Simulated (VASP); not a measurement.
# Y (P6_3/mmc) in VASP: a series of runs

Runs on Y. Level: PBEsol. Tasks: single point.

Everything below comes from runs of VASP 6.6.1. Logs are shortened: lines on timing, memory, paths and dates and some standing lists are left out, and cuts for length are marked.

## Step 1: The cell of the first run

The structure is hexagonal, space group P6_3/mmc (No. 194). The conventional cell has a = 3.798 Å, b = 3.798 Å, c = 5.012 Å, α = 90.00°, β = 90.00°, γ = 120.00°. Y (site symmetry -6m2) has 12 Y at 3.33 to 3.80 Å within 4.4 Å.

## Step 2: Single point, PBEsol

INCAR reads:

```
PREC = Accurate
ENCUT = 520
EDIFF = 1E-6
ISMEAR = 0
SIGMA = 0.15
LREAL = False
LASPH = True
NELM = 100
ALGO = Fast
ISIF = 2
LWAVE = False
LCHARG = False
GGA = PS
NBANDS = 18
```

KPOINTS reads:

```
Automatic mesh
0
Gamma
  24 24 12
```

POSCAR reads:

```
Y
1.0
    3.7977802693      0.0000000000      0.0000000000
   -1.8988901346      3.2889741912      0.0000000000
    0.0000000000      0.0000000000      5.0121981391
Y
2
Direct
    0.3333333333      0.6666666667      0.2500000000
    0.6666666667      0.3333333333      0.7500000000
```

Potentials or basis: VASP PAW PBE potentials, release 64 (Y_sv).

The run is started by

```console
$ cat potpaw_PBE.64/Y_sv/POTCAR > POTCAR
$ mpirun -np 1 vasp_std > vasp.out
```

OUTCAR:

```text
PREC = Accurate
   ENCUT = 520
   EDIFF = 1E-6
   ISMEAR = 0
   LREAL = False
   LASPH = True
   NELM = 100
   ISIF = 2
   GGA = PS

 ion  position               nearest neighbor table
   1  0.333  0.667  0.250-   2 3.33   2 3.33   2 3.33   2 3.33   2 3.33   2 3.33
   2  0.667  0.333  0.750-   1 3.33   1 3.33   1 3.33   1 3.33   1 3.33   1 3.33

  LATTYP: Found a hexagonal cell.
 ALAT       =     3.7977802693
 C/A-ratio  =     1.3197704405

  Lattice vectors:

 A1 = (   3.7977802693,   0.0000000000,   0.0000000000)
 A2 = (  -1.8988901346,   3.2889741912,   0.0000000000)
 A3 = (   0.0000000000,   0.0000000000,   5.0121981391)

Analysis of symmetry for initial positions (statically):
=====================================================================
 Subroutine PRICEL returns:
 Original cell was already a primitive cell.

 Routine SETGRP: Setting up the symmetry group for a
 hexagonal supercell.

 Subroutine GETGRP returns: Found 24 space group operations
 (whereof 12 operations were pure point group operations)
 out of a pool of 24 trial point group operations.

The static configuration has the point symmetry D_3d.
 The point group associated with its full space group is D_6h.

Analysis of symmetry for dynamics (positions and initial velocities):
=====================================================================
 Subroutine PRICEL returns:
 Original cell was already a primitive cell.

 Routine SETGRP: Setting up the symmetry group for a
 hexagonal supercell.

 Subroutine GETGRP returns: Found 24 space group operations
 (whereof 12 operations were pure point group operations)
 out of a pool of 24 trial point group operations.

The dynamic configuration has the point symmetry D_3d.
 The point group associated with its full space group is D_6h.

 Subroutine INISYM returns: Found 24 space group operations
 (whereof 12 operations are pure point group operations),
 and found     1 'primitive' translations

----------------------------------------------------------------------------------------

                                     Primitive cell

  volume of cell :      62.6064

  direct lattice vectors                    reciprocal lattice vectors
     3.797780269  0.000000000  0.000000000     0.263311706  0.152023084  0.000000000
    -1.898890135  3.288974191  0.000000000     0.000000000  0.304046168  0.000000000
     0.000000000  0.000000000  5.012198139     0.000000000  0.000000000  0.199513262

  length of vectors
     3.797780269  3.797780269  5.012198139     0.304046168  0.304046168  0.199513262

  position of ions in fractional coordinates (direct lattice)
     0.333333333  0.666666667  0.250000000
     0.666666667  0.333333333  0.750000000

  ion indices of the primitive-cell ions
   primitive index   ion index
                 1           1
                 2           2

----------------------------------------------------------------------------------------

 KPOINTS: Automatic mesh

Automatic generation of k-mesh.
 Grid dimensions read from file:
 generate k-points for:   24   24   12

 Generating k-lattice:

  Cartesian coordinates                     Fractional coordinates (reciprocal lattice)
     0.010971321  0.006334295  0.000000000     0.041666667  0.000000000  0.000000000
     0.000000000  0.012668590  0.000000000     0.000000000  0.041666667  0.000000000
     0.000000000  0.000000000  0.016626105     0.000000000  0.000000000  0.083333333

  Length of vectors
     0.012668590  0.012668590  0.016626105

  Shift w.r.t. Gamma in fractional coordinates (k-lattice)
     0.000000000  0.000000000  0.000000000

 Subroutine IBZKPT returns following result:
 ===========================================

 Found    427 irreducible k-points:

 Following reciprocal coordinates:
            Coordinates               Weight
  0.000000  0.000000  0.000000      1.000000
  0.041667  0.000000  0.000000      6.000000
  0.083333  0.000000  0.000000      6.000000
  0.125000  0.000000  0.000000      6.000000
  0.166667  0.000000  0.000000      6.000000
  0.208333  0.000000  0.000000      6.000000
[... 16 lines left out ...]
  0.416667  0.041667  0.000000     12.000000
  0.458333  0.041667  0.000000     12.000000
 [... further k-points ...]
   k-points           NKPTS =    427   k-points in BZ     NKDIM =    427   number of bands    NBANDS=     18
   number of dos      NEDOS =    301   number of ions     NIONS =      2
   total plane-waves  NPLWV =  31360
   dimension x,y,z NGX =    28 NGY =   28 NGZ =   40
   dimension x,y,z NGXF=    56 NGYF=   56 NGZF=   80
   ions per type =               2
   NGX,Y,Z   is equivalent  to a cutoff of  12.26, 12.26, 13.27 a.u.
   NGXF,Y,Z  is equivalent  to a cutoff of  24.51, 24.51, 26.53 a.u.
 SYSTEM =  unknown system
   PREC   = accura    normal or accurate (medium, high low for compatibility)
   ISTART =      0    job   : 0-new  1-cont  2-samecut
   ICHARG =      2    charge: 1-file 2-atom 10-const
   ISPIN  =      1    spin polarized calculation?
   LNONCOLLINEAR =      F non collinear calculations
   LSORBIT =      F    spin-orbit coupling
   LASPH  =      T    aspherical Exc in radial PAW
   ENCUT  =  520.0 eV  38.22 Ry    6.18 a.u.   7.06  7.06  9.32*2*pi/ulx,y,z
   NELM   =    100;   NELMIN=  2; NELMDL= -5     # of ELM steps
   EDIFF  = 0.1E-05   stopping-criterion for ELM
   LREAL  =      F    real-space projection
   EDIFFG = 0.1E-04   stopping-criterion for IOM
   NSW    =      0    number of steps for IOM
   IBRION =     -1    ionic relax: 0-MD 1-quasi-New 2-CG
   NFREE  =      0    steps in history (QN), initial steepest desc. (CG)
   ISIF   =      2    stress and relaxation
   ISYM   =      2    0-nonsym 1-usesym 2-fastsym
   POTIM  = 0.5000    time-step for ionic-motion
   TEBEG  =    0.0;   TEEND  =   0.0 temperature during run
   PSTRESS=    0.0 pullay stress
   NELECT =      22.0000    total number of electrons
   NUPDOWN=      -1.0000    fix difference up-down
   EMIN   =  10.00;   EMAX   =-10.00  energy-range for DOS
   EFERMI =   0.00;   METHOD = LEGACY
   ISMEAR =     0;   SIGMA  =   0.15  broadening in eV -4-tet -1-fermi 0-gaus
   EFERMI_NEDOS =   21; number of points for ismear=-14 and -15
   IALGO  =     68    algorithm
   IMIX   =      4    mixing-type and parameters
     AMIX     =   0.40;   BMIX     =  1.00
     AMIX_MAG =   1.60;   BMIX_MAG =  1.00
  volume/ion in A,a.u.               =      31.30       211.24
  Fermi-wavevector in a.u.,A,eV,Ry     =   1.155251  2.183107 18.158390  1.334604
  Thomas-Fermi vector in A             =   2.291881
   LORBIT       =      0    0 simple, 1 ext, 2 COOP (PROOUT), +10 PAW based schemes
   GGA     = PS    functional components
   LHFCALC =     F    Hartree Fock is set to
   AEXX    =    0.0000 exact exchange contribution
   IVDW    =     0    specifies the selected vdW correction
   LEPSILON=     F    determine dielectric tensor
   LRPA    =     F    only Hartree local field effects (RPA)
 non-spin polarized calculation
 RMM-DIIS sequential band-by-band and
 Gauss-broadening in eV      SIGMA  =   0.15
  energy-cutoff  :      520.00
  volume of cell :       62.61
 maximum number of plane-waves:      1707
   NGX = 15   NGY = 15   NGZ = 19

 number of electron      22.0000002 magnetization

 Free energy of the ion-electron system (eV)
  ---------------------------------------------------
  ext. energy  EPLUGINS =         0.00000000
  ---------------------------------------------------
  free energy    TOTEN  =       -13.45441867 eV

  energy without entropy =      -13.41952123  energy(sigma->0) =      -13.43696995

 E-fermi :   3.0427     XC(G=0):  -9.7121

 val. band max:        3.0397236293   @ k =   0.4167   0.0833   0.2500
 cond. band min:       3.0428494326   @ k =   0.2917   0.2083   0.4167
 fundamental gap:      0.0031258033
 Fermi energy:         3.0426548371

 k-point     1 :       0.0000    0.0000    0.0000
  band No.  band energies     occupation
      1     -39.4545      2.00000
      2     -39.2949      2.00000
      3     -19.9124      2.00000
      4     -19.3705      2.00000
      5     -19.3705      2.00000
      6     -19.1431      2.00000
[... 10 lines left out ...]
     17       5.5154      0.00000
     18       6.2872      0.00000

 k-point     2 :       0.0417    0.0000    0.0000
  band No.  band energies     occupation
      1     -39.4536      2.00000
      2     -39.2951      2.00000
      3     -19.9086      2.00000
      4     -19.3745      2.00000
      5     -19.3729      2.00000
      6     -19.1481      2.00000
[... 10 lines left out ...]
     17       5.5423      0.00000
     18       6.3605      0.00000

 k-point     3 :       0.0833    0.0000    0.0000
  band No.  band energies     occupation
      1     -39.4508      2.00000
      2     -39.2959      2.00000
      3     -19.8973      2.00000
      4     -19.3864      2.00000
      5     -19.3797      2.00000
      6     -19.1627      2.00000
[... 10 lines left out ...]
     17       5.6226      0.00000
     18       6.5432      0.00000

 k-point     4 :       0.1250    0.0000    0.0000
  band No.  band energies     occupation
      1     -39.4461      2.00000
      2     -39.2972      2.00000
      3     -19.8789      2.00000
      4     -19.4054      2.00000
      5     -19.3902      2.00000
      6     -19.1855      2.00000
[... 10 lines left out ...]
     17       5.7545      0.00000
     18       6.7751      0.00000

 k-point     5 :       0.1667    0.0000    0.0000
  band No.  band energies     occupation
      1     -39.4400      2.00000
      2     -39.2992      2.00000
      3     -19.8538      2.00000
      4     -19.4304      2.00000
      5     -19.4036      2.00000
      6     -19.2148      2.00000
[... 10 lines left out ...]
     17       5.9348      0.00000
     18       7.0194      0.00000

 k-point     6 :       0.2083    0.0000    0.0000
  band No.  band energies     occupation
      1     -39.4324      2.00000
      2     -39.3017      2.00000
      3     -19.8228      2.00000
      4     -19.4598      2.00000
      5     -19.4187      2.00000
      6     -19.2480      2.00000
[... 10 lines left out ...]
     17       6.1588      0.00000
     18       7.2598      0.00000

 k-point     7 :       0.2500    0.0000    0.0000
  band No.  band energies     occupation
      1     -39.4239      2.00000
      2     -39.3049      2.00000
      3     -19.7868      2.00000
      4     -19.4919      2.00000
      5     -19.4343      2.00000
      6     -19.2826      2.00000
[... 10 lines left out ...]
     17       6.4200      0.00000
     18       7.4908      0.00000

 k-point     8 :       0.2917    0.0000    0.0000
  band No.  band energies     occupation
      1     -39.4147      2.00000
      2     -39.3088      2.00000
      3     -19.7471      2.00000
      4     -19.5244      2.00000
      5     -19.4495      2.00000
      6     -19.3163      2.00000
[... 10 lines left out ...]
     17       6.7102      0.00000
     18       7.7105      0.00000
[... 229 lines left out ...]
     17       6.5804      0.00000
     18       7.6114      0.00000

 k-point    20 :       0.2917    0.0417    0.0000
  band No.  band energies     occupation
      1     -39.4094      2.00000
      2     -39.3112      2.00000
      3     -19.7239      2.00000
      4     -19.5401      2.00000
      5     -19.4603      2.00000
      6     -19.3305      2.00000
[... 10 lines left out ...]
     17       6.8806      0.00000
     18       7.8213      0.00000

 k-point    21 :       0.3333    0.0417    0.0000
  band No.  band energies     occupation
      1     -39.4001      2.00000
      2     -39.3158      2.00000
      3     -19.6820      2.00000
      4     -19.5692      2.00000
      5     -19.4722      2.00000
      6     -19.3586      2.00000
[... 10 lines left out ...]
     17       7.1972      0.00000
     18       8.0198      0.00000

 k-point    22 :       0.3750    0.0417    0.0000
  band No.  band energies     occupation
      1     -39.3915      2.00000
      2     -39.3207      2.00000
      3     -19.6421      2.00000
      4     -19.5933      2.00000
      5     -19.4813      2.00000
      6     -19.3815      2.00000
[... 10 lines left out ...]
     17       7.5312      0.00000
     18       8.2111      0.00000

 k-point    23 :       0.4167    0.0417    0.0000
  band No.  band energies     occupation
      1     -39.3845      2.00000
      2     -39.3250      2.00000
      3     -19.6104      2.00000
      4     -19.6086      2.00000
      5     -19.4873      2.00000
      6     -19.3976      2.00000
[... 10 lines left out ...]
     17       7.8861      0.00000
     18       8.4419      0.00000

 k-point    24 :       0.4583    0.0417    0.0000
  band No.  band energies     occupation
      1     -39.3804      2.00000
      2     -39.3277      2.00000
      3     -19.6193      2.00000
      4     -19.5886      2.00000
      5     -19.4903      2.00000
      6     -19.4060      2.00000
[... 10 lines left out ...]
     17       8.1914      0.00000
     18       8.7422      0.00000

 [... further k-points ...]

------------------------ aborting loop because EDIFF is reached ----------------------------------------

  FORCE on cell =-STRESS in cart. coord.  units (eV):
  Direction    XX          YY          ZZ          XY          YZ          ZX
  --------------------------------------------------------------------------------------
  -------------------------------------------------------------------------------------
  Total       -1.1529622     -1.1529622      2.4601824     -0.0000000      0.0000000      0.0000000
  in kB      -29.5057819    -29.5057819     62.9592223     -0.0000000      0.0000000      0.0000000
  external PRESSURE =       1.3158862 kB  Pullay stress =       0.0000000 kB

 VOLUME and BASIS-vectors are now :
 -----------------------------------------------------------------------------
  energy-cutoff  :      520.00
  volume of cell :       62.61
      direct lattice vectors                 reciprocal lattice vectors
     3.797780269  0.000000000  0.000000000     0.263311706  0.152023084  0.000000000
    -1.898890135  3.288974191  0.000000000     0.000000000  0.304046168  0.000000000
     0.000000000  0.000000000  5.012198139     0.000000000  0.000000000  0.199513262

 POSITION                                       TOTAL-FORCE (eV/Angst)
 -----------------------------------------------------------------------------------
     -0.00000      2.19265      1.25305         0.000000     -0.000000      0.000000
      1.89889      1.09632      3.75915        -0.000000      0.000000      0.000000
 -----------------------------------------------------------------------------------
    total drift:                               -0.000000      0.000000     -0.000000

  FREE ENERGIE OF THE ION-ELECTRON SYSTEM (eV)
  ---------------------------------------------------
  free  energy   TOTEN  =       -13.4544186735 eV

  energy  without entropy=      -13.4195212259  energy(sigma->0) =      -13.43696995
```

It took 4.4 min on 1 thread of Intel Xeon 6975P-C (Granite Rapids), shared host; peak memory 0.54 GiB.

Results:

| Quantity | Value |
| --- | --- |
| Free energy | -13.4544 eV |
| Pressure | 0.1 GPa |
| Band gap on the k mesh | zero (bands 11 and 12 overlap by 2.17 eV) |

Stress tensor (GPa, compression positive):
```
-2.95  0.00  0.00
 0.00 -2.95  0.00
 0.00  0.00  6.30
```

Caveat: the stress differs along the axes, from -3 to 6 GPa; the PAW data sets were made with another functional, which shifts forces and pressure a little.

(Part 1 of 2 ends here.)
